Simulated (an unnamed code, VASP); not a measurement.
SiO2: VASP beside the unnamed code

```xyz
6
Lattice="4.1773 0.0000 0.0000 0.0000 4.1773 0.0000 0.0000 0.0000 2.6652" Properties=species:S:1:pos:R:3 pbc="T T T"
Si    0.0000    0.0000    0.0000
Si    2.0886    2.0886    1.3326
O     1.2778    1.2778    0.0100
O     0.8108    3.3665    1.3326
O     2.8995    2.8995    0.0000
O     3.3665    0.8108    1.3326
```

Alike in both runs: task single point; functional PBE; k mesh 6 × 6 × 8; no spin polarisation.

```csv
,VASP,unnamed code
version,VASP 6.6.1,unnamed code
potentials or method,"VASP PAW PBE potentials, release 64 (Si, O)","plane waves, PAW"
plane-wave cutoff (eV),520,420
occupations,"gaussian, width 0.01 eV",fixed
valence electrons in the cell,32,32
```

```tsv
	VASP	unnamed code	unnamed code less VASP
rms of the force components (eV/Å)	0.074	0.068	-0.0057
```

Atom by atom the forces differ by 0.009 eV/Å (rms over components).
